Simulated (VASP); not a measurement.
A run of VASP 6.6.1 is set up as follows.

INCAR

```
  PREC = Accurate
  ENCUT = 520
  EDIFF = 1E-6
  ISMEAR = 0
  SIGMA = 0.05
  LREAL = False
  LASPH = True
  NELM = 80
  ALGO = Normal
  ISIF = 2
  LWAVE = False
  LCHARG = False
  GGA = PE
  NBANDS = 20
```

Contents of KPOINTS:

```
regular mesh
0
Gamma
  12 12 8
```

Contents of POSCAR:

```
ReP
1.0
    3.7472295005      0.0000000000      0.0000000000
   -1.8736147502      3.2451959413      0.0000000000
    0.0000000000      0.0000000000      5.0812720099
Re P
2 2
Direct
    0.0000000000      0.0000000000      0.0000000000
    0.0000000000      0.0000000000      0.5000000000
    0.3333333333      0.6666666667      0.2500000000
    0.6666666667      0.3333333333      0.7500000000
```

Potentials or basis: VASP PAW PBE potentials, release 64 (Re, P).

Launch:

```sh
$ cat potpaw_PBE.64/Re/POTCAR potpaw_PBE.64/P/POTCAR > POTCAR
$ mpirun -np 1 vasp_std > vasp.out
```

Task: What does it give for the band gap on the k mesh?

Result: Zero (bands 12 and 13 overlap by 1.08 eV).

Task: What does it give for the pressure?

Result: 0.4 GPa.

Stress tensor (GPa, compression positive):
```
0.59 0.00 0.00
0.00 0.59 0.00
0.00 0.00 0.00
```

Caveat: spin-orbit coupling is left out, which moves the levels of the heavy elements.

Time and hardware: the PBE single point behind this (4 atoms in its input) took 2.2 min of wall time on one MPI rank of AMD EPYC 9755. The host was shared with other jobs.
